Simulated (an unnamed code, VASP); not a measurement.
# Two plane-wave programs on NaCl

```
Na Cl
1.0
     0.00000    2.88678    2.77294
     2.88678    0.00000    2.77294
     2.88678    2.88678    0.00000
Na Cl
1 1
Cartesian
  0.0000 0.0000 0.0000
  2.8868 2.8868 2.7729
```

Change from the starting cell: epitaxial_xy strain +3.0%.

Alike in both runs: task single point; functional r2SCAN; k mesh 8 × 8 × 8; no spin polarisation.

```csv
,VASP,unnamed code
version,VASP 6.6.1,unnamed code
potentials or method,"VASP PAW PBE potentials, release 64 (Na_pv, Cl)","plane waves, PAW"
plane-wave cutoff (eV),520,500
occupations,"gaussian, width 0.01 eV",fixed
valence electrons in the cell,14,16
```

The unnamed code gave:

* gap on the k mesh at the Fermi level (eV): 5.77
* pressure (GPa): -1.1
* traceless stress, the component that is largest in VASP (GPa): 1.06

Problem. Estimate VASP's values.

Solution. gap on the k mesh at the Fermi level (eV): 5.79; pressure (GPa): -1.3; traceless stress, the component that is largest in VASP (GPa): 1.07.

VASP's potentials were made for PBE, not for r2SCAN. VASP's potentials hold 14 valence electrons a cell and the unnamed code's 16, so a difference there can come from the potentials and not from the codes.

Run times:

- unnamed code: 2.4 s of wall time on 2 threads of an AMD EPYC 7R13 (Zen 3), started by `dft run input.yaml --threads 2 --pin off --max-ram 29491MiB --backend cpu --events-out ev --progress --plain --runs-dir out`.

Each time is that of a single run on a host shared with other jobs, which can slow it. A run may also have computed things that aren't shown. The unnamed code was a development build.
